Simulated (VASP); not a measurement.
# Ti: single point with BLYP

Ti:

```
CELL_PARAMETERS angstrom
2.67433 0.00000 0.00000
0.00000 2.67433 0.00000
0.00000 0.00000 2.67433
ATOMIC_POSITIONS crystal
Ti 0.00000 0.00000 0.00000
```

This isn't the form of Ti at room conditions, which is hcp.

```
Program             : VASP 6.6.1
Task                : single point
Functional          : BLYP
Potentials or basis : VASP PAW PBE potentials, release 64 (Ti_sv)
Cutoff              : 500 eV
k mesh              : 12 × 12 × 12
Occupations         : fermi-dirac, width 0.1 eV
Spin                : no spin polarisation
```

The pressure is -0.1 GPa and the band gap on the k mesh is zero (bands 6 and 7 overlap by 2.05 eV).

Levels at points of the mesh, in eV from the Fermi level:
```csv
k point,band 3,band 4,band 5,band 6,band 7,band 8,band 9,band 10
"(0.00, 0.00, 0.00)",-32.37,-32.37,-5.43,-1.27,-1.27,3.68,3.68,3.68
"(0.50, 0.00, 0.00)",-32.30,-32.30,-1.80,-0.61,-0.03,1.94,1.94,3.84
"(0.50, 0.50, 0.00)",-33.03,-32.23,-2.44,-0.19,2.32,2.32,4.69,5.11
"(0.50, 0.50, 0.50)",-32.93,-32.93,-1.06,-1.06,-1.06,4.79,4.79,9.25
```

Run time: 16 s on 1 thread of Intel Xeon 8481C, with other jobs on the host, peak memory 0.13 GiB.

Caveat: the PAW data sets were made with another functional, which shifts forces and pressure a little.
